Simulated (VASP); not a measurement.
Wanted: the native input for a VASP 6.6.1 run.

```yaml
Task: single point
Functional: LDA
Potentials_or_basis: VASP PAW LDA potentials, release 64 (Ta_pv, Si)
Cutoff: 500 eV
k_mesh: 9 × 9 × 6
Occupations: gaussian, width 0.1 eV
Spin: no spin polarisation
Dipole_correction: no
Further_INCAR_settings: ALGO = Normal; EDIFF = 1e-06; NBANDS = 38
```

The structure of TaSi2 lies in POSCAR:

```
TaSi2
1.0
    4.7329651239      0.0000000029      0.0000000000
   -2.3664825644      4.0988680311      0.0000000000
    0.0000000000      0.0000000000      6.5182378998
Ta Si
3 6
Direct
    0.0000000000      0.5000000000      0.3333333333
    0.5000000000      0.5000000000      0.6666666667
    0.5000000000      0.0000000000      0.0000000000
    0.8406567145      0.6813134290      0.0000000000
    0.1593432855      0.8406567145      0.6666666667
    0.6813134290      0.8406567145      0.3333333333
    0.1593432855      0.3186865710      0.0000000000
    0.8406567145      0.1593432855      0.6666666667
    0.3186865710      0.1593432855      0.3333333333
```

The input as run:

INCAR

```
SYSTEM = TaSi2
PREC = Accurate ; ENCUT = 500
EDIFF = 1E-6 ; ISMEAR = 0
SIGMA = 0.1 ; LREAL = .FALSE.
LASPH = .TRUE. ; NELM = 120
ALGO = Normal ; ISIF = 2
LWAVE = .FALSE. ; LCHARG = .FALSE.
GGA = CA ; NBANDS = 38
GGA_COMPAT = .FALSE.
```

KPOINTS

```
regular mesh
0
G
  9 9 6
  0 0 0
```

Potentials or basis: VASP PAW LDA potentials, release 64 (Ta_pv, Si).

Command:

```bash
$ cat potpaw_LDA.64/Ta_pv/POTCAR potpaw_LDA.64/Si/POTCAR > POTCAR
$ mpirun -np 1 vasp_std > vasp.out
```

It gave:

```
Pressure               : 0.6 GPa
Largest force          : 0.007 eV/Å
Band gap on the k mesh : zero (an odd number of electrons rules out a gap without spin polarisation)
```

Caveat: spin-orbit coupling is left out, which moves the levels of the heavy elements; an odd number of electrons without spin polarisation forces a metal; a magnetic or distorted state may lie lower.

Run time: 4.5 min on 1 thread of Oxide Virtual Turin-like Processor, on a shared host, peak memory 0.27 GiB.
